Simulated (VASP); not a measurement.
# BAs (P3_121) in VASP: single point with PBE

Aim: the single point of BAs with PBE.

Program: VASP 6.6.1. These are calculated values, not measurements. Logs are shortened: lines on timing, memory, paths and dates and some standing lists are left out, and cuts for length are marked.

## Step 1: The cell of the first run

Symmetry: P3_121, No. 152, trigonal system. Conventional cell: a = 5.534 Å, b = 5.534 Å, c = 3.127 Å, α = 90.00°, β = 90.00°, γ = 120.00°. B (site symmetry 2) has 5 As at 2.02 to 2.73 Å within 2.8 Å. Within 2.8 Å of As (site symmetry 2) lie 5 B at 2.02 to 2.73 Å.

The cell was generated, and may not be a known phase.

## Step 2: Single point, PBE

INCAR reads:

```
  ALGO = Normal
  EDIFF = 1E-6
  ENCUT = 600
  GGA = PE
  GGA_COMPAT = F
  ISIF = 2
  ISMEAR = 0
  LASPH = T
  LCHARG = T
  LELF = T
  LREAL = F
  LVHAR = T
  LWAVE = F
  NBANDS = 36
  NELM = 120
  PREC = Accurate
  SIGMA = 0.1
```

KPOINTS reads:

```
k-points
0
Gamma
  12 12 12
```

POSCAR reads:

```
BAs
1.0
    5.5336312410      0.0000000000      0.0000000000
   -2.7668156205      4.7922652299      0.0000000000
    0.0000000000      0.0000000000      3.1273788493
B As
3 3
Direct
    0.3162709650      0.0000000000      0.3333333333
    0.0000000000      0.3162709650      0.6666666667
    0.6837290350      0.6837290350      0.0000000000
    0.6806203772      0.0000000000      0.3333333333
    0.0000000000      0.6806203772      0.6666666667
    0.3193796228      0.3193796228      0.0000000000
```

Potentials or basis: VASP PAW PBE potentials, release 64 (B, As_d).

The run is started by

```console
$ cat potpaw_PBE.64/B/POTCAR potpaw_PBE.64/As_d/POTCAR > POTCAR
$ mpirun -np 1 vasp_std > vasp.out
```

OUTCAR:

```text
EDIFF = 1E-6
   ENCUT = 600
   GGA = PE
   ISIF = 2
   ISMEAR = 0
   LASPH = T
   LREAL = F
   NELM = 120
   PREC = Accurate

 ion  position               nearest neighbor table
   1  0.316  0.000  0.333-   4 2.02   6 2.04   5 2.04
   2  0.000  0.316  0.667-   5 2.02   6 2.04   4 2.04
   3  0.684  0.684  0.000-   6 2.02   5 2.04   4 2.04
   4  0.681  0.000  0.333-   1 2.02   3 2.04   2 2.04
   5  0.000  0.681  0.667-   2 2.02   3 2.04   1 2.04
   6  0.319  0.319  0.000-   3 2.02   2 2.04   1 2.04

  LATTYP: Found a hexagonal cell.
 ALAT       =     5.5336312410
 C/A-ratio  =     0.5651585212

  Lattice vectors:

 A1 = (   5.5336312410,   0.0000000000,   0.0000000000)
 A2 = (  -2.7668156205,   4.7922652299,   0.0000000000)
 A3 = (   0.0000000000,   0.0000000000,   3.1273788493)

Analysis of symmetry for initial positions (statically):
=====================================================================
 Subroutine PRICEL returns:
 Original cell was already a primitive cell.

 Routine SETGRP: Setting up the symmetry group for a
 hexagonal supercell.

 Subroutine GETGRP returns: Found  6 space group operations
 (whereof  2 operations were pure point group operations)
 out of a pool of 24 trial point group operations.

The static configuration has the point symmetry C_2 .
 The point group associated with its full space group is D_3 .

Analysis of symmetry for dynamics (positions and initial velocities):
=====================================================================
 Subroutine PRICEL returns:
 Original cell was already a primitive cell.

 Routine SETGRP: Setting up the symmetry group for a
 hexagonal supercell.

 Subroutine GETGRP returns: Found  6 space group operations
 (whereof  2 operations were pure point group operations)
 out of a pool of 24 trial point group operations.

The dynamic configuration has the point symmetry C_2 .
 The point group associated with its full space group is D_3 .

 Subroutine INISYM returns: Found  6 space group operations
 (whereof  2 operations are pure point group operations),
 and found     1 'primitive' translations

----------------------------------------------------------------------------------------

                                     Primitive cell

  volume of cell :      82.9338

[... 90 lines left out ...]
   ISPIN  =      1    spin polarized calculation?
   LNONCOLLINEAR =      F non collinear calculations
   LSORBIT =      F    spin-orbit coupling
   LASPH  =      T    aspherical Exc in radial PAW
   ENCUT  =  600.0 eV  44.10 Ry    6.64 a.u.  11.05 11.05  6.25*2*pi/ulx,y,z
   NELM   =    120;   NELMIN=  2; NELMDL= -5     # of ELM steps
   EDIFF  = 0.1E-05   stopping-criterion for ELM
   LREAL  =      F    real-space projection
[... 7 lines left out ...]
   TEBEG  =    0.0;   TEEND  =   0.0 temperature during run
   PSTRESS=    0.0 pullay stress
   NELECT =      54.0000    total number of electrons
   NUPDOWN=      -1.0000    fix difference up-down
   EMIN   =  10.00;   EMAX   =-10.00  energy-range for DOS
   EFERMI =   0.00;   METHOD = LEGACY
   ISMEAR =     0;   SIGMA  =   0.10  broadening in eV -4-tet -1-fermi 0-gaus
   EFERMI_NEDOS =   21; number of points for ismear=-14 and -15
   IALGO  =     38    algorithm
   IMIX   =      4    mixing-type and parameters
     AMIX     =   0.40;   BMIX     =  1.00
     AMIX_MAG =   1.60;   BMIX_MAG =  1.00
  volume/ion in A,a.u.               =      13.82        93.28
  Fermi-wavevector in a.u.,A,eV,Ry     =   1.418934  2.681397 27.393617  2.013374
  Thomas-Fermi vector in A             =   2.540008
   LORBIT       =      0    0 simple, 1 ext, 2 COOP (PROOUT), +10 PAW based schemes
   GGA     = PE    functional components
   LHFCALC =     F    Hartree Fock is set to
   AEXX    =    0.0000 exact exchange contribution
   IVDW    =     0    specifies the selected vdW correction
   LEPSILON=     F    determine dielectric tensor
   LRPA    =     F    only Hartree local field effects (RPA)
 non-spin polarized calculation
 Gauss-broadening in eV      SIGMA  =   0.10
  energy-cutoff  :      600.00
  volume of cell :       82.93
 maximum number of plane-waves:      2792
 NGX is ok and might be reduce to    48
   NGX = 23   NGY = 23   NGZ = 13

 number of electron      54.0000002 magnetization

 Free energy of the ion-electron system (eV)
  ---------------------------------------------------
  ext. energy  EPLUGINS =         0.00000000
  ---------------------------------------------------
  free energy    TOTEN  =       -29.88275595 eV

  energy without entropy =      -29.87483050  energy(sigma->0) =      -29.87879323

 E-fermi :   4.9958     XC(G=0): -11.2445

 val. band max:        4.9955902489   @ k =   0.1667   0.0833   0.2500
 cond. band min:       5.0014270619   @ k =   0.1667   0.1667   0.0833
 fundamental gap:      0.0058368131
 Fermi energy:         4.9958141435

 k-point     1 :       0.0000    0.0000    0.0000
  band No.  band energies     occupation
      1     -31.3667      2.00000
      2     -31.3664      2.00000
      3     -31.3664      2.00000
      4     -31.3333      2.00000
      5     -31.3332      2.00000
      6     -31.3332      2.00000
[... 925 lines left out ...]
     35      10.8633      0.00000
     36      11.7595      0.00000

 [... further k-points ...]

------------------------ aborting loop because EDIFF is reached ----------------------------------------

  FORCE on cell =-STRESS in cart. coord.  units (eV):
  Direction    XX          YY          ZZ          XY          YZ          ZX
  --------------------------------------------------------------------------------------
  -------------------------------------------------------------------------------------
  Total       -0.1149141     -0.1149141     -0.0126530      0.0000000      0.0000000      0.0000000
  in kB       -2.2199962     -2.2199962     -0.2444411      0.0000000      0.0000000      0.0000000
  external PRESSURE =      -1.5614778 kB  Pullay stress =       0.0000000 kB

 VOLUME and BASIS-vectors are now :
 -----------------------------------------------------------------------------
  energy-cutoff  :      600.00
  volume of cell :       82.93
      direct lattice vectors                 reciprocal lattice vectors
     5.533631241  0.000000000  0.000000000     0.180713162  0.104334793  0.000000000
    -2.766815621  4.792265230  0.000000000     0.000000000  0.208669586  0.000000000
     0.000000000  0.000000000  3.127378849     0.000000000  0.000000000  0.319756591

 POSITION                                       TOTAL-FORCE (eV/Angst)
 -----------------------------------------------------------------------------------
      1.75013      0.00000      1.04246         0.004848      0.000000     -0.000000
     -0.87506      1.51565      2.08492        -0.002424      0.004198     -0.000000
      1.89175      3.27661      0.00000        -0.002424     -0.004198     -0.000000
      3.76630      0.00000      1.04246        -0.005161      0.000000      0.000000
     -1.88315      3.26171      2.08492         0.002581     -0.004470     -0.000000
      0.88366      1.53055      0.00000         0.002581      0.004470     -0.000000
 -----------------------------------------------------------------------------------
    total drift:                                0.000001      0.000002     -0.000000

  FREE ENERGIE OF THE ION-ELECTRON SYSTEM (eV)
  ---------------------------------------------------
  free  energy   TOTEN  =       -29.8827559524 eV

  energy  without entropy=      -29.8748305028  energy(sigma->0) =      -29.87879323
```

OSZICAR:

```text
N       E                     dE             d eps       ncg     rms          rms(c)
DAV:   1     0.523286801424E+03    0.52329E+03   -0.24245E+04 19336   0.747E+03
DAV:   2     0.662162492297E+02   -0.45707E+03   -0.43672E+03 13928   0.119E+03
DAV:   3    -0.238100512320E+02   -0.90026E+02   -0.87287E+02 14760   0.212E+02
DAV:   4    -0.309547274059E+02   -0.71447E+01   -0.70059E+01 17468   0.659E+01
DAV:   5    -0.311458651260E+02   -0.19114E+00   -0.19045E+00 16708   0.125E+01    0.849E+00
DAV:   6    -0.299865849544E+02    0.11593E+01   -0.31283E+00 18344   0.859E+00    0.424E+00
DAV:   7    -0.298998711823E+02    0.86714E-01   -0.34895E-01 19296   0.376E+00    0.173E+00
DAV:   8    -0.298826013626E+02    0.17270E-01   -0.55783E-02 16988   0.288E+00    0.207E-01
DAV:   9    -0.298827166815E+02   -0.11532E-03   -0.55669E-03 16728   0.906E-01    0.866E-02
DAV:  10    -0.298827523914E+02   -0.35710E-04   -0.96619E-04 19264   0.465E-01    0.409E-02
DAV:  11    -0.298827542524E+02   -0.18610E-05   -0.19294E-04 16036   0.175E-01    0.143E-02
DAV:  12    -0.298827560708E+02   -0.18185E-05   -0.17478E-05 18844   0.563E-02    0.457E-03
DAV:  13    -0.298827559524E+02    0.11839E-06   -0.23406E-06 11856   0.189E-02
   1 F= -.29882756E+02 E0= -.29878793E+02  d E =-.792545E-02
```

It took 8 min on 1 thread of Intel Xeon Platinum 8488C (Sapphire Rapids), shared host; peak memory 0.63 GiB.

Results:

```
Free energy            : -29.8828 eV
Pressure               : -0.2 GPa
Largest force          : 0.005 eV/Å
Band gap on the k mesh : zero (bands 27 and 28 overlap by 3.51 eV)
```

Forces on the atoms (eV/Å):
```
B    0.005  0.000  0.000
B   -0.002  0.004  0.000
B   -0.002 -0.004  0.000
As  -0.005  0.000  0.000
As   0.003 -0.004  0.000
As   0.003  0.004  0.000
```

Levels at points of the mesh, in eV from the Fermi level:
```csv
k point,band 24,band 25,band 26,band 27,band 28,band 29,band 30,band 31
"(0.00, 0.00, 0.00)",-2.21,0.14,0.14,1.52,2.42,2.59,2.59,2.82
"(0.50, 0.00, 0.00)",-3.94,0.03,0.36,0.45,0.99,1.76,2.18,3.20
"(0.00, 0.00, 0.50)",-5.49,-4.63,-2.84,-2.84,-1.60,-1.60,3.99,4.47
"(0.50, 0.00, 0.50)",-3.53,-3.49,-2.54,-1.71,0.43,0.62,1.11,2.01
```
